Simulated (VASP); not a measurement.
# BAs in VASP: single point with PBE+D3(BJ)

Aim: the single point of BAs with PBE+D3(BJ).

All numbers are computed with VASP 6.6.1; they aren't measurements. Logs are shortened: lines on timing, memory, paths and dates and some standing lists are left out, and cuts for length are marked.

## Step 1: The cell of the first run

The cell holds a slab with vacuum, 2 atoms: a = 3.318 Å, b = 3.318 Å, c = 22.780 Å, α = 90.00°, β = 90.00°, γ = 120.00°.

## Step 2: Single point, PBE+D3(BJ)

The input, INCAR:

```
SYSTEM = BAs
ALGO     = Normal         ! electronic algorithm
DIPOL    = 0.5 0.5 0.323
EDIFF    = 1E-6           ! SCF threshold, eV
ENCUT    = 420            ! plane-wave cutoff, eV
GGA      = PE             ! functional
GGA_COMPAT= .FALSE.      
IDIPOL   = 3            
ISIF     = 2              ! what is computed and relaxed
ISMEAR   = 0              ! smearing method
IVDW     = 12             ! dispersion correction
LASPH    = .TRUE.         ! aspherical terms in the spheres
LCHARG   = .FALSE.        ! write CHGCAR
LDIPOL   = .TRUE.       
LREAL    = .FALSE.        ! projectors in reciprocal space
LWAVE    = .FALSE.        ! write WAVECAR
NBANDS   = 11             ! bands
NELM     = 120            ! most SCF steps
NELMDL   = -8           
PREC     = Accurate       ! precision mode
SIGMA    = 0.04           ! smearing width, eV
```

The input, KPOINTS:

```
k-points
0
G
  12 12 1
  0 0 0
```

The input, POSCAR:

```
BAs
1.0
    3.3177261889      0.0000000000      0.0000000000
   -1.6588630945      2.8732351624      0.0000000000
    0.0000000000      0.0000000000     22.7800000000
B As
1 1
Direct
    0.3333333333      0.6666666667      0.3229747269
    0.6666666667      0.3333333333      0.3228378900
```

Potentials or basis: VASP PAW PBE potentials, release 64 (B, As).

Run with:

```console
$ cat potpaw_PBE.64/B/POTCAR potpaw_PBE.64/As/POTCAR > POTCAR
$ mpirun -np 1 vasp_std > vasp.out
```

OUTCAR:

```text
SYSTEM = BAs
   EDIFF = 1E-6
   ENCUT = 420
   GGA = PE
   ISIF = 2
   ISMEAR = 0
   IVDW = 12
   LASPH = .TRUE.
   LREAL = .FALSE.
   NELM = 120
   NELMDL = -8
   PREC = Accurate
 IVDW          = 12

 ion  position               nearest neighbor table
   1  0.333  0.667  0.323-   2 1.92   2 1.92   2 1.92
   2  0.667  0.333  0.323-   1 1.92   1 1.92   1 1.92

  LATTYP: Found a hexagonal cell.
 ALAT       =     3.3177261889
 C/A-ratio  =     6.8661482904

  Lattice vectors:

 A1 = (   3.3177261889,   0.0000000000,   0.0000000000)
 A2 = (  -1.6588630945,   2.8732351624,   0.0000000000)
 A3 = (   0.0000000000,   0.0000000000,  22.7800000000)

Analysis of symmetry for initial positions (statically):
=====================================================================
 Subroutine PRICEL returns:
 Original cell was already a primitive cell.

 Routine SETGRP: Setting up the symmetry group for a
 hexagonal supercell.

 Subroutine GETGRP returns: Found  6 space group operations
 (whereof  6 operations were pure point group operations)
 out of a pool of 24 trial point group operations.

The static configuration has the point symmetry C_3v.

Analysis of symmetry for dynamics (positions and initial velocities):
=====================================================================
 Subroutine PRICEL returns:
 Original cell was already a primitive cell.

 Routine SETGRP: Setting up the symmetry group for a
 hexagonal supercell.

 Subroutine GETGRP returns: Found  6 space group operations
 (whereof  6 operations were pure point group operations)
 out of a pool of 24 trial point group operations.

The dynamic configuration has the point symmetry C_3v.

 Subroutine INISYM returns: Found  6 space group operations
 (whereof  6 operations are pure point group operations),
 and found     1 'primitive' translations

----------------------------------------------------------------------------------------

                                     Primitive cell

  volume of cell :     217.1528

  direct lattice vectors                    reciprocal lattice vectors
     3.317726189  0.000000000  0.000000000     0.301411251  0.174019867  0.000000000
    -1.658863095  2.873235162  0.000000000     0.000000000  0.348039733  0.000000000
     0.000000000  0.000000000 22.780000000     0.000000000  0.000000000  0.043898156

  length of vectors
     3.317726189  3.317726189 22.780000000     0.348039733  0.348039733  0.043898156

  position of ions in fractional coordinates (direct lattice)
     0.333333333  0.666666667  0.322974727
     0.666666667  0.333333333  0.322837890

  ion indices of the primitive-cell ions
   primitive index   ion index
                 1           1
                 2           2

----------------------------------------------------------------------------------------

 KPOINTS: k-points

Automatic generation of k-mesh.
 Grid dimensions read from file:
 generate k-points for:   12   12    1

 Generating k-lattice:

  Cartesian coordinates                     Fractional coordinates (reciprocal lattice)
     0.025117604  0.014501656  0.000000000     0.083333333  0.000000000  0.000000000
     0.000000000  0.029003311  0.000000000     0.000000000  0.083333333  0.000000000
     0.000000000  0.000000000  0.043898156     0.000000000  0.000000000  1.000000000

  Length of vectors
     0.029003311  0.029003311  0.043898156

  Shift w.r.t. Gamma in fractional coordinates (k-lattice)
     0.000000000  0.000000000  0.000000000

 Subroutine IBZKPT returns following result:
 ===========================================

 Found     19 irreducible k-points:

 Following reciprocal coordinates:
            Coordinates               Weight
  0.000000  0.000000  0.000000      1.000000
  0.083333  0.000000  0.000000      6.000000
  0.166667  0.000000  0.000000      6.000000
  0.250000  0.000000  0.000000      6.000000
  0.333333  0.000000  0.000000      6.000000
  0.416667 -0.000000  0.000000      6.000000
[... 11 lines left out ...]
  0.333333  0.250000  0.000000     12.000000
  0.333333  0.333333  0.000000      2.000000
   k-points           NKPTS =     19   k-points in BZ     NKDIM =     19   number of bands    NBANDS=     11
   number of dos      NEDOS =    301   number of ions     NIONS =      2
   total plane-waves  NPLWV =  92160
   dimension x,y,z NGX =    24 NGY =   24 NGZ =  160
   dimension x,y,z NGXF=    48 NGYF=   48 NGZF=  320
   ions per type =               1   1
   NGX,Y,Z   is equivalent  to a cutoff of  12.03, 12.03, 11.68 a.u.
   NGXF,Y,Z  is equivalent  to a cutoff of  24.05, 24.05, 23.35 a.u.
 SYSTEM =  BAs
   PREC   = accura    normal or accurate (medium, high low for compatibility)
   ISTART =      0    job   : 0-new  1-cont  2-samecut
   ICHARG =      2    charge: 1-file 2-atom 10-const
   ISPIN  =      1    spin polarized calculation?
   LNONCOLLINEAR =      F non collinear calculations
   LSORBIT =      F    spin-orbit coupling
   LASPH  =      T    aspherical Exc in radial PAW
   ENCUT  =  420.0 eV  30.87 Ry    5.56 a.u.   5.54  5.54 38.07*2*pi/ulx,y,z
   NELM   =    120;   NELMIN=  2; NELMDL= -8     # of ELM steps
   EDIFF  = 0.1E-05   stopping-criterion for ELM
   LREAL  =      F    real-space projection
   EDIFFG = 0.1E-04   stopping-criterion for IOM
   NSW    =      0    number of steps for IOM
   IBRION =     -1    ionic relax: 0-MD 1-quasi-New 2-CG
   NFREE  =      0    steps in history (QN), initial steepest desc. (CG)
   ISIF   =      2    stress and relaxation
   ISYM   =      2    0-nonsym 1-usesym 2-fastsym
   POTIM  = 0.5000    time-step for ionic-motion
   TEBEG  =    0.0;   TEEND  =   0.0 temperature during run
   PSTRESS=    0.0 pullay stress
   NELECT =       8.0000    total number of electrons
   NUPDOWN=      -1.0000    fix difference up-down
   EMIN   =  10.00;   EMAX   =-10.00  energy-range for DOS
   EFERMI =   0.00;   METHOD = LEGACY
   ISMEAR =     0;   SIGMA  =   0.04  broadening in eV -4-tet -1-fermi 0-gaus
   EFERMI_NEDOS =   21; number of points for ismear=-14 and -15
   IALGO  =     38    algorithm
   IMIX   =      4    mixing-type and parameters
     AMIX     =   0.40;   BMIX     =  1.00
     AMIX_MAG =   1.60;   BMIX_MAG =  1.00
  volume/ion in A,a.u.               =     108.58       732.71
  Fermi-wavevector in a.u.,A,eV,Ry     =   0.544732  1.029395  4.037299  0.296733
  Thomas-Fermi vector in A             =   1.573785
   LORBIT       =      0    0 simple, 1 ext, 2 COOP (PROOUT), +10 PAW based schemes
   GGA     = PE    functional components
   LHFCALC =     F    Hartree Fock is set to
   AEXX    =    0.0000 exact exchange contribution
   IVDW    =    12    specifies the selected vdW correction
   LEPSILON=     F    determine dielectric tensor
   LRPA    =     F    only Hartree local field effects (RPA)
 non-spin polarized calculation
 Gauss-broadening in eV      SIGMA  =   0.04
  energy-cutoff  :      420.00
  volume of cell :      217.15
 maximum number of plane-waves:      4313
 NGX is ok and might be reduce to    24
   NGX = 11   NGY = 11   NGZ = 77

 dipolmoment           0.000000      0.000000     -0.000000 electrons x Angstroem

 number of electron       8.0000001 magnetization

 dipolmoment           0.000000      0.000000      0.000160 electrons x Angstroem

 Free energy of the ion-electron system (eV)
  ---------------------------------------------------
  ext. energy  EPLUGINS =         0.00000000
  ---------------------------------------------------
  free energy    TOTEN  =       -10.59354833 eV

  energy without entropy =      -10.59354833  energy(sigma->0) =      -10.59354833

 E-fermi :  -3.2601     XC(G=0):  -1.9153

 val. band max:       -3.4811490891   @ k =   0.3333   0.3333   0.0000
 cond. band min:      -2.7777597068   @ k =   0.3333   0.3333   0.0000
 fundamental gap:      0.7033893822
 Fermi energy:        -3.2600543509

 k-point     1 :       0.0000    0.0000    0.0000
  band No.  band energies     occupation
      1     -17.6175      2.00000
      2      -7.6627      2.00000
      3      -4.9595      2.00000
      4      -4.9595      2.00000
      5       0.0388      0.00000
      6       1.0190      0.00000
      7       1.0644      0.00000
      8       1.4208      0.00000
      9       1.5392      0.00000
     10       1.5392      0.00000
     11       2.1095      0.00000

 k-point     2 :       0.0833    0.0000    0.0000
  band No.  band energies     occupation
      1     -17.5164      2.00000
      2      -7.5482      2.00000
      3      -5.5939      2.00000
      4      -5.1855      2.00000
      5       0.1603      0.00000
      6       0.9407      0.00000
      7       1.1871      0.00000
      8       1.5429      0.00000
      9       1.9844      0.00000
     10       2.0136      0.00000
     11       2.2319      0.00000

 k-point     3 :       0.1667    0.0000    0.0000
  band No.  band energies     occupation
      1     -17.2161      2.00000
      2      -7.2079      2.00000
      3      -7.0027      2.00000
      4      -5.7065      2.00000
      5       0.4458      0.00000
      6       0.5837      0.00000
      7       1.5483      0.00000
      8       1.9213      0.00000
      9       2.5608      0.00000
     10       2.8642      0.00000
     11       2.9594      0.00000
[... 197 lines left out ...]
 k-point    18 :       0.3333    0.2500    0.0000
  band No.  band energies     occupation
      1     -14.7075      2.00000
      2     -11.4706      2.00000
      3      -9.3280      2.00000
      4      -4.0225      2.00000
      5      -2.2645      0.00000
      6       2.7815      0.00000
      7       3.2083      0.00000
      8       4.3766      0.00000
      9       5.3082      0.00000
     10       5.8376      0.00000
     11       6.0893      0.00000

 k-point    19 :       0.3333    0.3333    0.0000
  band No.  band energies     occupation
      1     -14.5062      2.00000
      2     -11.5189      2.00000
      3      -9.7365      2.00000
      4      -3.4811      2.00000
      5      -2.7778      0.00000
      6       2.8947      0.00000
      7       3.4385      0.00000
      8       5.1488      0.00000
      9       5.8756      0.00000
     10       6.2589      0.00000
     11       6.9435      0.00000

------------------------ aborting loop because EDIFF is reached ----------------------------------------

 vacuum level on the upper side and lower side of the slab       (xc-potential included)        -0.007        -0.009

 Edisp (eV)   -0.27182

 E8    (eV) :    -0.1152

  FORCE on cell =-STRESS in cart. coord.  units (eV):
  Direction    XX          YY          ZZ          XY          YZ          ZX
  --------------------------------------------------------------------------------------
  -------------------------------------------------------------------------------------
  Total       2.04526     2.04526    -0.00657    -0.00000    -0.00000    -0.00000
  in kB      15.09019    15.09019    -0.04847    -0.00000    -0.00000    -0.00000
  external pressure =       10.04 kB  Pullay stress =        0.00 kB

 VOLUME and BASIS-vectors are now :
 -----------------------------------------------------------------------------
  energy-cutoff  :      420.00
  volume of cell :      217.15
      direct lattice vectors                 reciprocal lattice vectors
     3.317726189  0.000000000  0.000000000     0.301411251  0.174019867  0.000000000
    -1.658863095  2.873235162  0.000000000     0.000000000  0.348039733  0.000000000
     0.000000000  0.000000000 22.780000000     0.000000000  0.000000000  0.043898156

 POSITION                                       TOTAL-FORCE (eV/Angst)
 -----------------------------------------------------------------------------------
     -0.00000      1.91549      7.35736        -0.000000      0.000000     -0.002803
      1.65886      0.95775      7.35425         0.000000     -0.000000      0.002803
 -----------------------------------------------------------------------------------
    total drift:                                0.000000     -0.000000      0.000019

  FREE ENERGIE OF THE ION-ELECTRON SYSTEM (eV)
  ---------------------------------------------------
  free  energy   TOTEN  =       -10.8653726284 eV

  energy  without entropy=      -10.8653726284  energy(sigma->0) =      -10.86537263

 vacuum level on the upper side and lower side of the slab         1.313         1.311
```

Run time: 44 s. Hardware: 1 thread of Intel Xeon Platinum 8259CL at 2.50GHz (Skylake/Cascade Lake), shared host; peak memory 0.28 GiB.

What came out:

```
Free energy                : -10.8654 eV
Band gap on the k mesh     : 0.70 eV
Dispersion energy per atom : -0.136 eV
```

Forces on the atoms (eV/Å):
```
B    0.000  0.000 -0.003
As   0.000  0.000  0.003
```

Caveat: semilocal functionals underestimate gaps, and a narrow one can read as zero.
